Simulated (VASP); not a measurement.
# KCl (Pm-3m) in VASP: a series of runs

KCl is run at these levels: PBE, LDA, r2SCAN; tasks: single point.

All numbers are computed with VASP 6.6.1; they aren't measurements. Logs are shortened: lines on timing, memory, paths and dates and some standing lists are left out, and cuts for length are marked.

## 1. The cell of the first run

Symmetry: Pm-3m, No. 221, cubic system. The conventional cell has a = 3.771 Å, b = 3.771 Å, c = 3.771 Å, α = 90.00°, β = 90.00°, γ = 90.00°. K (site symmetry m-3m) has 8 Cl at 3.27 Å and 6 K at 3.77 Å within 4.3 Å. Cl (site symmetry m-3m) has 8 K at 3.27 Å and 6 Cl at 3.77 Å within 4.3 Å.

## 2. Single point, PBE

The input, INCAR:

```
PREC     = Accurate       # precision mode
ENCUT    = 500            # plane-wave cutoff, eV
EDIFF    = 1E-6           # SCF threshold, eV
ISMEAR   = 0              # smearing method
SIGMA    = 0.01           # smearing width, eV
LREAL    = F              # projectors in reciprocal space
LASPH    = T              # aspherical terms in the spheres
NELM     = 120            # most SCF steps
ALGO     = Normal         # electronic algorithm
ISIF     = 2              # what is computed and relaxed
LWAVE    = F              # write WAVECAR
LCHARG   = T              # write CHGCAR
GGA      = PE             # functional
LELF     = T              # ELF
LVHAR    = T            
NBANDS   = 15             # bands
GGA_COMPAT= F
```

The input, KPOINTS:

```
Automatic mesh
0
Gamma
  2 2 2
```

The input, POSCAR:

```
KCl
1.0
    3.7708086043      0.0000000000      0.0000000000
    0.0000000000      3.7708086043      0.0000000000
    0.0000000000      0.0000000000      3.7708086043
K Cl
1 1
Direct
    0.0000000000      0.0000000000      0.0000000000
    0.5000000000      0.5000000000      0.5000000000
```

Potentials or basis: VASP PAW PBE potentials, release 64 (K_sv, Cl).

Run with:

```console
$ cat potpaw_PBE.64/K_sv/POTCAR potpaw_PBE.64/Cl/POTCAR > POTCAR
$ mpirun -np 1 vasp_std > vasp.out
```

OUTCAR:

```text
PREC = Accurate
   ENCUT = 500
   EDIFF = 1E-6
   ISMEAR = 0
   LREAL = F
   LASPH = T
   NELM = 120
   ISIF = 2
   GGA = PE

 ion  position               nearest neighbor table
   1  0.000  0.000  0.000-
   2  0.500  0.500  0.500-

  LATTYP: Found a simple cubic cell.
 ALAT       =     3.7708086043

  Lattice vectors:

 A1 = (   3.7708086043,   0.0000000000,   0.0000000000)
 A2 = (   0.0000000000,   3.7708086043,   0.0000000000)
 A3 = (   0.0000000000,   0.0000000000,   3.7708086043)

Analysis of symmetry for initial positions (statically):
=====================================================================
 Subroutine PRICEL returns:
 Original cell was already a primitive cell.

 Routine SETGRP: Setting up the symmetry group for a
 simple cubic supercell.

 Subroutine GETGRP returns: Found 48 space group operations
 (whereof 48 operations were pure point group operations)
 out of a pool of 48 trial point group operations.

The static configuration has the point symmetry O_h .

Analysis of symmetry for dynamics (positions and initial velocities):
=====================================================================
 Subroutine PRICEL returns:
 Original cell was already a primitive cell.

 Routine SETGRP: Setting up the symmetry group for a
 simple cubic supercell.

 Subroutine GETGRP returns: Found 48 space group operations
 (whereof 48 operations were pure point group operations)
 out of a pool of 48 trial point group operations.

The dynamic configuration has the point symmetry O_h .

 Subroutine INISYM returns: Found 48 space group operations
 (whereof 48 operations are pure point group operations),
 and found     1 'primitive' translations

----------------------------------------------------------------------------------------

                                     Primitive cell

  volume of cell :      53.6171

  direct lattice vectors                    reciprocal lattice vectors
     3.770808604  0.000000000  0.000000000     0.265195109  0.000000000  0.000000000
     0.000000000  3.770808604  0.000000000     0.000000000  0.265195109  0.000000000
     0.000000000  0.000000000  3.770808604     0.000000000  0.000000000  0.265195109

  length of vectors
     3.770808604  3.770808604  3.770808604     0.265195109  0.265195109  0.265195109

  position of ions in fractional coordinates (direct lattice)
     0.000000000  0.000000000  0.000000000
     0.500000000  0.500000000  0.500000000

  ion indices of the primitive-cell ions
   primitive index   ion index
                 1           1
                 2           2

----------------------------------------------------------------------------------------

 KPOINTS: Automatic mesh

Automatic generation of k-mesh.
 Grid dimensions read from file:
 generate k-points for:    2    2    2

 Generating k-lattice:

  Cartesian coordinates                     Fractional coordinates (reciprocal lattice)
     0.132597555  0.000000000  0.000000000     0.500000000  0.000000000  0.000000000
     0.000000000  0.132597555  0.000000000     0.000000000  0.500000000  0.000000000
     0.000000000  0.000000000  0.132597555     0.000000000  0.000000000  0.500000000

  Length of vectors
     0.132597555  0.132597555  0.132597555

  Shift w.r.t. Gamma in fractional coordinates (k-lattice)
     0.000000000  0.000000000  0.000000000

 Subroutine IBZKPT returns following result:
 ===========================================

 Found      4 irreducible k-points:

 Following reciprocal coordinates:
            Coordinates               Weight
  0.000000  0.000000  0.000000      1.000000
  0.500000  0.000000  0.000000      3.000000
  0.500000  0.500000  0.000000      3.000000
  0.500000  0.500000  0.500000      1.000000
   k-points           NKPTS =      4   k-points in BZ     NKDIM =      4   number of bands    NBANDS=     15
   number of dos      NEDOS =    301   number of ions     NIONS =      2
   total plane-waves  NPLWV =  21952
   dimension x,y,z NGX =    28 NGY =   28 NGZ =   28
   dimension x,y,z NGXF=    56 NGYF=   56 NGZF=   56
   ions per type =               1   1
   NGX,Y,Z   is equivalent  to a cutoff of  12.34, 12.34, 12.34 a.u.
   NGXF,Y,Z  is equivalent  to a cutoff of  24.69, 24.69, 24.69 a.u.
 SYSTEM =  unknown system
   PREC   = accura    normal or accurate (medium, high low for compatibility)
   ISTART =      0    job   : 0-new  1-cont  2-samecut
   ICHARG =      2    charge: 1-file 2-atom 10-const
   ISPIN  =      1    spin polarized calculation?
   LNONCOLLINEAR =      F non collinear calculations
   LSORBIT =      F    spin-orbit coupling
   LASPH  =      T    aspherical Exc in radial PAW
   ENCUT  =  500.0 eV  36.75 Ry    6.06 a.u.   6.88  6.88  6.88*2*pi/ulx,y,z
   NELM   =    120;   NELMIN=  2; NELMDL= -5     # of ELM steps
   EDIFF  = 0.1E-05   stopping-criterion for ELM
   LREAL  =      F    real-space projection
   EDIFFG = 0.1E-04   stopping-criterion for IOM
   NSW    =      0    number of steps for IOM
   IBRION =     -1    ionic relax: 0-MD 1-quasi-New 2-CG
   NFREE  =      0    steps in history (QN), initial steepest desc. (CG)
   ISIF   =      2    stress and relaxation
   ISYM   =      2    0-nonsym 1-usesym 2-fastsym
   POTIM  = 0.5000    time-step for ionic-motion
   TEBEG  =    0.0;   TEEND  =   0.0 temperature during run
   PSTRESS=    0.0 pullay stress
   NELECT =      16.0000    total number of electrons
   NUPDOWN=      -1.0000    fix difference up-down
   EMIN   =  10.00;   EMAX   =-10.00  energy-range for DOS
   EFERMI =   0.00;   METHOD = LEGACY
   ISMEAR =     0;   SIGMA  =   0.01  broadening in eV -4-tet -1-fermi 0-gaus
   EFERMI_NEDOS =   21; number of points for ismear=-14 and -15
   IALGO  =     38    algorithm
   IMIX   =      4    mixing-type and parameters
     AMIX     =   0.40;   BMIX     =  1.00
     AMIX_MAG =   1.60;   BMIX_MAG =  1.00
  volume/ion in A,a.u.               =      26.81       180.91
  Fermi-wavevector in a.u.,A,eV,Ry     =   1.093991  2.067343 16.283668  1.196816
  Thomas-Fermi vector in A             =   2.230287
   LORBIT       =      0    0 simple, 1 ext, 2 COOP (PROOUT), +10 PAW based schemes
   GGA     = PE    functional components
   LHFCALC =     F    Hartree Fock is set to
   AEXX    =    0.0000 exact exchange contribution
   IVDW    =     0    specifies the selected vdW correction
   LEPSILON=     F    determine dielectric tensor
   LRPA    =     F    only Hartree local field effects (RPA)
 non-spin polarized calculation
 Gauss-broadening in eV      SIGMA  =   0.01
  energy-cutoff  :      500.00
  volume of cell :       53.62
 maximum number of plane-waves:      1406
 NGX is ok and might be reduce to    28

 number of electron      16.0000004 magnetization

 Free energy of the ion-electron system (eV)
  ---------------------------------------------------
  ext. energy  EPLUGINS =         0.00000000
  ---------------------------------------------------
  free energy    TOTEN  =        -6.41574510 eV

  energy without entropy =       -6.41574510  energy(sigma->0) =       -6.41574510

 E-fermi :  -0.3383     XC(G=0):  -8.2684

 val. band max:       -0.4110545994   @ k =   0.5000   0.5000   0.0000
 cond. band min:       4.5218342185   @ k =   0.0000   0.0000   0.0000
 fundamental gap:      4.9328888180
 Fermi energy:        -0.3383076110

 k-point     1 :       0.0000    0.0000    0.0000
  band No.  band energies     occupation
      1     -28.5847      2.00000
      2     -13.0639      2.00000
      3     -11.9580      2.00000
      4     -11.9580      2.00000
      5     -11.9580      2.00000
      6      -0.6301      2.00000
      7      -0.6301      2.00000
      8      -0.6301      2.00000
      9       4.5218      0.00000
     10       5.9824      0.00000
     11       5.9824      0.00000
     12      10.2029      0.00000
     13      10.2029      0.00000
     14      10.2029      0.00000
     15      13.3135      0.00000

 k-point     2 :       0.5000    0.0000    0.0000
  band No.  band energies     occupation
      1     -28.5609      2.00000
      2     -13.3081      2.00000
      3     -11.9215      2.00000
      4     -11.9215      2.00000
      5     -11.7375      2.00000
      6      -2.3440      2.00000
      7      -0.6528      2.00000
      8      -0.6528      2.00000
      9       7.3737      0.00000
     10       7.4734      0.00000
     11       8.0389      0.00000
     12       9.6829      0.00000
     13      10.1065      0.00000
     14      10.1065      0.00000
     15      10.8321      0.00000

 k-point     3 :       0.5000    0.5000    0.0000
  band No.  band energies     occupation
      1     -28.5390      2.00000
      2     -12.7594      2.00000
      3     -12.2170      2.00000
      4     -12.2170      2.00000
      5     -11.8940      2.00000
      6      -1.7059      2.00000
      7      -1.7059      2.00000
      8      -0.4111      2.00000
      9       5.6805      0.00000
     10       6.8261      0.00000
     11       8.4274      0.00000
     12       8.4274      0.00000
     13      11.2926      0.00000
     14      11.2926      0.00000
     15      11.7737      0.00000

 k-point     4 :       0.5000    0.5000    0.5000
  band No.  band energies     occupation
      1     -28.5182      2.00000
      2     -12.5964      2.00000
      3     -12.1531      2.00000
      4     -12.1531      2.00000
      5     -12.1531      2.00000
      6      -1.8699      2.00000
      7      -1.8699      2.00000
      8      -1.8699      2.00000
      9       8.4590      0.00000
     10       8.4590      0.00000
     11       8.4590      0.00000
     12       9.5858      0.00000
     13       9.5858      0.00000
     14       9.5858      0.00000
     15      11.8869      0.00000

------------------------ aborting loop because EDIFF is reached ----------------------------------------

  FORCE on cell =-STRESS in cart. coord.  units (eV):
  Direction    XX          YY          ZZ          XY          YZ          ZX
  --------------------------------------------------------------------------------------
  -------------------------------------------------------------------------------------
  Total        0.8514246      0.8514246      0.8514246      0.0000000      0.0000000     -0.0000000
  in kB       25.4421211     25.4421211     25.4421211      0.0000000      0.0000000     -0.0000000
  external PRESSURE =      25.4421211 kB  Pullay stress =       0.0000000 kB

 VOLUME and BASIS-vectors are now :
 -----------------------------------------------------------------------------
  energy-cutoff  :      500.00
  volume of cell :       53.62
      direct lattice vectors                 reciprocal lattice vectors
     3.770808604  0.000000000  0.000000000     0.265195109  0.000000000  0.000000000
     0.000000000  3.770808604  0.000000000     0.000000000  0.265195109  0.000000000
     0.000000000  0.000000000  3.770808604     0.000000000  0.000000000  0.265195109

 POSITION                                       TOTAL-FORCE (eV/Angst)
 -----------------------------------------------------------------------------------
      0.00000      0.00000      0.00000         0.000000      0.000000      0.000000
      1.88540      1.88540      1.88540         0.000000      0.000000      0.000000
 -----------------------------------------------------------------------------------
    total drift:                               -0.000000      0.000000      0.000000

  FREE ENERGIE OF THE ION-ELECTRON SYSTEM (eV)
  ---------------------------------------------------
  free  energy   TOTEN  =        -6.4157451049 eV

  energy  without entropy=       -6.4157451049  energy(sigma->0) =       -6.41574510
```

Run time: 6.4 s. Hardware: 1 thread of AMD EPYC 7R13 (Zen 3), shared host; peak memory 0.12 GiB.

What came out:

* Free energy: -6.4157 eV
* Pressure: 2.5 GPa
* Band gap on the k mesh: 4.93 eV (least direct gap 5.15 eV)

Levels at points of the mesh, in eV from the valence-band top:
| k point | band 4 | band 5 | band 6 | band 7 | band 8 | band 9 | band 10 | band 11 | band 12 | band 13 |
| --- | --- | --- | --- | --- | --- | --- | --- | --- | --- | --- |
| (0.00, 0.00, 0.00) | -11.55 | -11.55 | -0.22 | -0.22 | -0.22 | 4.93 | 6.39 | 6.39 | 10.61 | 10.61 |
| (0.50, 0.00, 0.00) | -11.51 | -11.33 | -1.93 | -0.24 | -0.24 | 7.78 | 7.88 | 8.45 | 10.09 | 10.52 |
| (0.50, 0.50, 0.00) | -11.81 | -11.48 | -1.29 | -1.29 | 0.00 | 6.09 | 7.24 | 8.84 | 8.84 | 11.70 |
| (0.50, 0.50, 0.50) | -11.74 | -11.74 | -1.46 | -1.46 | -1.46 | 8.87 | 8.87 | 8.87 | 10.00 | 10.00 |

Caveat: the k points lie up to 0.83 Å⁻¹ apart.

## 3. Single point, LDA

The input, INCAR:

```
SYSTEM = KCl
  ALGO = Normal
  EDIFF = 1E-6
  ENCUT = 500
  GGA_COMPAT = .FALSE.
  ISIF = 2
  ISMEAR = 0
  LASPH = .TRUE.
  LCHARG = .TRUE.
  LELF = .TRUE.
  LREAL = .FALSE.
  LVHAR = .TRUE.
  LWAVE = .FALSE.
  NBANDS = 15
  NELM = 120
  PREC = Accurate
  SIGMA = 0.01
```

The input, KPOINTS:

```
k-points
0
G
  2 2 2
  0 0 0
```

POSCAR is that of step 2.

Potentials or basis: VASP PAW LDA potentials, release 64 (K_sv, Cl).

Run with:

```console
$ cat potpaw_LDA.64/K_sv/POTCAR potpaw_LDA.64/Cl/POTCAR > POTCAR
$ mpirun -np 1 vasp_std > vasp.out
```

It took 5.4 s on 1 thread of AMD EPYC 7R13 (Zen 3), shared host; peak memory 0.1 GiB.

The run converged. Its results:

```yaml
Free_energy: -7.0478 eV
Pressure: -0.8 GPa
Band_gap_on_the_k_mesh: 4.46 eV (least direct gap 4.69 eV)
```

Levels at points of the mesh, in eV from the valence-band top:
| k point | band 4 | band 5 | band 6 | band 7 | band 8 | band 9 | band 10 | band 11 | band 12 | band 13 |
| --- | --- | --- | --- | --- | --- | --- | --- | --- | --- | --- |
| (0.00, 0.00, 0.00) | -11.42 | -11.42 | -0.23 | -0.23 | -0.23 | 4.46 | 6.03 | 6.03 | 10.44 | 10.44 |
| (0.50, 0.00, 0.00) | -11.38 | -11.19 | -2.05 | -0.26 | -0.26 | 7.43 | 7.46 | 8.10 | 9.78 | 10.30 |
| (0.50, 0.50, 0.00) | -11.70 | -11.35 | -1.35 | -1.35 | 0.00 | 5.68 | 6.90 | 8.58 | 8.58 | 11.24 |
| (0.50, 0.50, 0.50) | -11.63 | -11.63 | -1.53 | -1.53 | -1.53 | 8.48 | 8.48 | 8.48 | 9.76 | 9.76 |

Caveat: the k points lie up to 0.83 Å⁻¹ apart.

## 4. Single point, r2SCAN

POSCAR is that of step 3.

The input, INCAR.step1:

```
PREC = Accurate
ENCUT = 550
ISMEAR = 0
SIGMA = 0.01
LREAL = F
LASPH = T
NELM = 120
NBANDS = 15
GGA = PE
ALGO = Normal
EDIFF = 1E-5
LWAVE = T
LCHARG = F
GGA_COMPAT = F
```

The input, INCAR.step2:

```
PREC = Accurate
ENCUT = 550
EDIFF = 1E-6
ISMEAR = 0
SIGMA = 0.01
LREAL = F
LASPH = T
NELM = 120
ALGO = Normal
ISIF = 2
LWAVE = F
LCHARG = F
METAGGA = R2SCAN
LMIXTAU = T
NBANDS = 15
ISTART = 1
GGA_COMPAT = F
```

The input, KPOINTS:

```
regular mesh
0
Gamma
  6 6 6
```

Potentials or basis: VASP PAW PBE potentials, release 64 (K_sv, Cl).

Run with:

```console
$ cat potpaw_PBE.64/K_sv/POTCAR potpaw_PBE.64/Cl/POTCAR > POTCAR
$ cp INCAR.step1 INCAR
$ mpirun -np 1 vasp_std > vasp.out
$ cp INCAR.step2 INCAR
$ mpirun -np 1 vasp_std > vasp.out
```

Run time: 72 s. Hardware: 1 thread of AMD EPYC 7R13 (Zen 3), shared host; peak memory 0.14 GiB.

It converged, with:

```
Free energy            : -16.4081 eV
Pressure               : 0.0 GPa
Band gap on the k mesh : 5.81 eV (least direct gap 6.03 eV)
```

Levels at points of the mesh, in eV from the valence-band top:
```
           k point  band 6  band 7  band 8  band 9  band 10  band 11
(0.00, 0.00, 0.00)   -0.22   -0.22   -0.22    5.81     7.09     7.09
(0.50, 0.00, 0.00)   -1.90   -0.23   -0.23    8.56     8.74     9.32
(0.50, 0.50, 0.00)   -1.30   -1.30    0.00    6.86     8.09     9.73
(0.50, 0.50, 0.50)   -1.45   -1.45   -1.45    9.67     9.67     9.67
```

Caveat: the PAW data sets were made with another functional, which shifts forces and pressure a little. r2SCAN opens gaps a little over a GGA but as a rule still falls short of measured ones.

## 5. The runs side by side

| level | potentials or basis | k mesh | cutoff (eV) | gap on the mesh (eV) | pressure (GPa) |
| --- | --- | --- | --- | --- | --- |
| PBE | VASP PAW PBE potentials, release 64 (K_sv, Cl) | 2 × 2 × 2 | 500 | 4.93 | 2.5 |
| LDA | VASP PAW LDA potentials, release 64 (K_sv, Cl) | 2 × 2 × 2 | 500 | 4.46 | -0.8 |
| r2SCAN | VASP PAW PBE potentials, release 64 (K_sv, Cl) | 6 × 6 × 6 | 550 | 5.81 | 0.0 |

Alike in all rows: task single point; no spin polarisation; cell as given; smearing gaussian 0.01 eV.

Caveats: some runs use coarse meshes; the PAW data sets were made with another functional, which shifts forces and pressure a little (at least some runs).

Total energies depend on the potentials used, so only differences within one code and one set of settings carry meaning.
